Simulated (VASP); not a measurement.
A run of VASP 6.6.1:

Contents of POSCAR:

```
ZnS
1.0
    3.7818726706      0.0000000000      0.0000000000
   -1.8909363353      3.2751978066      0.0000000000
    0.0000000000      0.0000000000      6.2080862171
Zn S
2 2
Direct
    0.3333333333      0.6666666667      0.0004882067
    0.6666666667      0.3333333333      0.5004882067
    0.3333333333      0.6666666667      0.3745117933
    0.6666666667      0.3333333333      0.8745117933
```

File INCAR.step1:

```
SYSTEM = ZnS
ALGO     = Normal         ! electronic algorithm
EDIFF    = 1E-5           ! SCF threshold, eV
ENCUT    = 520            ! plane-wave cutoff, eV
GGA      = PE             ! functional
ISIF     = 2              ! what is computed and relaxed
ISMEAR   = 0              ! smearing method
KPAR     = 4            
LASPH    = .True.         ! aspherical terms in the spheres
LCHARG   = .False.        ! write CHGCAR
LREAL    = .False.        ! projectors in reciprocal space
LWAVE    = .True.         ! write WAVECAR
NBANDS   = 26             ! bands
NELM     = 80             ! most SCF steps
PREC     = Accurate       ! precision mode
SIGMA    = 0.01           ! smearing width, eV
```

File INCAR.step2:

```
SYSTEM = ZnS
AEXX     = 1.0            ! exact-exchange fraction
AGGAC    = 0.0          
ALDAC    = 0.0          
ALGO     = Normal         ! electronic algorithm
EDIFF    = 1E-6           ! SCF threshold, eV
ENCUT    = 520            ! plane-wave cutoff, eV
GGA      = PE             ! functional
ISIF     = 2              ! what is computed and relaxed
ISMEAR   = 0              ! smearing method
ISTART   = 1            
KPAR     = 4            
LASPH    = .True.         ! aspherical terms in the spheres
LCHARG   = .False.        ! write CHGCAR
LHFCALC  = .True.         ! exact exchange
LREAL    = .False.        ! projectors in reciprocal space
LWAVE    = .False.        ! write WAVECAR
NBANDS   = 26             ! bands
NELM     = 80             ! most SCF steps
PREC     = Accurate       ! precision mode
PRECFOCK = Normal       
SIGMA    = 0.01           ! smearing width, eV
```

KPOINTS

```
k-points
0
Gamma
  6 6 4
  0 0 0
```

Potentials or basis: VASP PAW PBE potentials, release 64 (Zn, S).

The run is started by

```bash
$ cat potpaw_PBE.64/Zn/POTCAR potpaw_PBE.64/S/POTCAR > POTCAR
$ cp INCAR.step1 INCAR
$ mpirun -np 4 vasp_std > vasp.out
$ cp INCAR.step2 INCAR
$ mpirun -np 4 vasp_std > vasp.out
```

Hardware: 4 MPI ranks on AMD EPYC 9R45 96-Core Processor (Zen 5) (shared host).

How long does it take, and how much memory?

It took 42 min on 4 MPI ranks on AMD EPYC 9R45 96-Core Processor (Zen 5), on a shared host, peak memory 0.23 GiB a rank. Counts: k points 21.
